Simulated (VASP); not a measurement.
Set up this calculation in VASP 6.6.1, as the native input.

```
Task                   : single point
Functional             : PBE
Potentials or basis    : VASP PAW PBE potentials, release 64 (Cd)
Cutoff                 : 520 eV
k mesh                 : 16 × 16 × 16
Occupations            : gaussian, width 0.1 eV
Spin                   : no spin polarisation
Dipole correction      : no
Further INCAR settings : ALGO = Fast; EDIFF = 1e-07; NBANDS = 12
```

The structure of Cd lies in POSCAR:

```
Cd
1.0
    0.0000000000      2.2536089896      2.2536089896
    2.2536089896      0.0000000000      2.2536089896
    2.2536089896      2.2536089896      0.0000000000
Cd
1
Direct
    0.0000000000      0.0000000000      0.0000000000
```

This isn't the form of Cd at room conditions, which is hcp.

The input as run:

INCAR

```
SYSTEM = Cd
PREC     = Accurate       ! precision mode
ENCUT    = 520            ! plane-wave cutoff, eV
EDIFF    = 1E-7           ! SCF threshold, eV
ISMEAR   = 0              ! smearing method
SIGMA    = 0.1            ! smearing width, eV
LREAL    = .FALSE.        ! projectors in reciprocal space
LASPH    = .TRUE.         ! aspherical terms in the spheres
NELM     = 60             ! most SCF steps
ALGO     = Fast           ! electronic algorithm
ISIF     = 2              ! what is computed and relaxed
LWAVE    = .FALSE.        ! write WAVECAR
LCHARG   = .FALSE.        ! write CHGCAR
GGA      = PE             ! functional
NBANDS   = 12             ! bands
```

KPOINTS

```
Automatic mesh
0
G
  16 16 16
  0 0 0
```

Potentials or basis: VASP PAW PBE potentials, release 64 (Cd).

Launch:

```console
$ cat potpaw_PBE.64/Cd/POTCAR > POTCAR
$ mpirun -np 1 vasp_std > vasp.out
```

Results of the run:

```
Pressure               : 0.3 GPa
Band gap on the k mesh : zero (bands 6 and 7 overlap by 3.24 eV)
```

Run time: 17 s on 1 thread of AMD EPYC 9R45 96-Core Processor (Zen 5), with other jobs on the host, peak memory 0.13 GiB.
